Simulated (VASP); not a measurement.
WSe2, 6 atoms in the cell. The cell holds a slab with vacuum, 6 atoms: a = 3.285 Å, b = 3.285 Å, c = 24.239 Å, α = 90.00°, β = 90.00°, γ = 120.00°.  This cell differs from its parent crystal: layers slid over each other.

| Property | Result |
| --- | --- |
| Program | VASP 6.6.1 |
| Task | single point |
| Functional | PBE |
| Dispersion | D3(BJ) |
| Potentials or basis | VASP PAW PBE potentials, release 64 (Se, W_sv) |
| Cutoff | 520 eV |
| k mesh | 9 × 9 × 1 |
| Occupations | gaussian, width 0.05 eV |
| Spin | no spin polarisation |
| Dipole correction | yes |
| Further INCAR settings | ALGO = Normal; EDIFF = 1e-06; NBANDS = 35 |

Potentials or basis: VASP PAW PBE potentials, release 64 (Se, W_sv).

Launch:

```bash
$ cat potpaw_PBE.64/Se/POTCAR potpaw_PBE.64/W_sv/POTCAR > POTCAR
$ mpirun -np 1 vasp_std > vasp.out
```

Hardware: 1 thread of Intel(R) Xeon(R) 6975P-C (Granite Rapids), with other jobs on the host.

**Question.** How long does it take, and how much memory?

**Answer.** It took 72 s on 1 thread of Intel(R) Xeon(R) 6975P-C (Granite Rapids) (shared host), peak memory 0.35 GiB. Counts: scf iterations 23, k points 12.
